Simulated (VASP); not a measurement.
**TaSi6: single point with PBE**

Crystal: TaSi6.

```
Ta Si
1.0
     2.38527    1.37713    6.81646
    -2.38527    1.37713    6.81646
     0.00000   -2.75427    6.81646
Ta Si
1 6
Cartesian
  0.0000 0.0000 0.0000
  0.0000 0.0000 5.8427
  0.0000 0.0000 11.6854
  0.0000 0.0000 17.5280
  0.0000 0.0000 2.9213
  0.0000 0.0000 8.7640
  0.0000 0.0000 14.6067
```

- Program: VASP 6.6.1
- Task: single point
- Functional: PBE
- Potentials or basis: VASP PAW PBE potentials, release 64 (Ta_pv, Si)
- Cutoff: 520 eV
- k mesh: 6 × 6 × 6
- Occupations: gaussian, width 0.1 eV
- Spin: no spin polarisation

```yaml
Pressure: -16.2 GPa
Largest_force: 0.673 eV/Å
Band_gap_on_the_k_mesh: zero (an odd number of electrons rules out a gap without spin polarisation)
```

Forces in eV/Å, atoms in the order of the input:
```
Ta   0.000  0.000  0.000
Si   0.000  0.000  0.607
Si   0.000  0.000  0.673
Si   0.000  0.000  0.416
Si   0.000  0.000 -0.416
Si   0.000  0.000 -0.673
Si   0.000  0.000 -0.607
```

Stress tensor (GPa, compression positive):
```
-15.45   0.00   0.00
  0.00 -15.45   0.00
  0.00   0.00 -17.64
```

Levels at points of the mesh, in eV from the Fermi level:
```tsv
k point	band 13	band 14	band 15	band 16	band 17	band 18	band 19	band 20	band 21	band 22
(0.00, 0.00, 0.00)	-2.42	-2.35	-2.35	-2.11	-0.37	-0.37	-0.21	0.11	0.11	0.41
(0.50, 0.00, 0.00)	-3.32	-1.10	-0.69	-0.29	0.19	0.36	1.24	1.80	1.81	2.17
(0.50, 0.50, 0.00)	-2.86	-2.20	-1.26	-1.13	-0.59	-0.26	1.27	1.74	2.15	2.61
(0.50, 0.50, 0.50)	-2.35	-2.15	-2.09	-2.09	-1.81	-0.69	-0.69	0.37	0.41	0.41
```

Wall time 4.1 min on 1 thread of Intel(R) Xeon(R) Platinum 8488C (Sapphire Rapids), on a shared host, peak memory 0.44 GiB.

Caveat: the cell stands under tension; spin-orbit coupling is left out, which moves the levels of the heavy elements; an odd number of electrons without spin polarisation forces a metal; a magnetic or distorted state may lie lower.
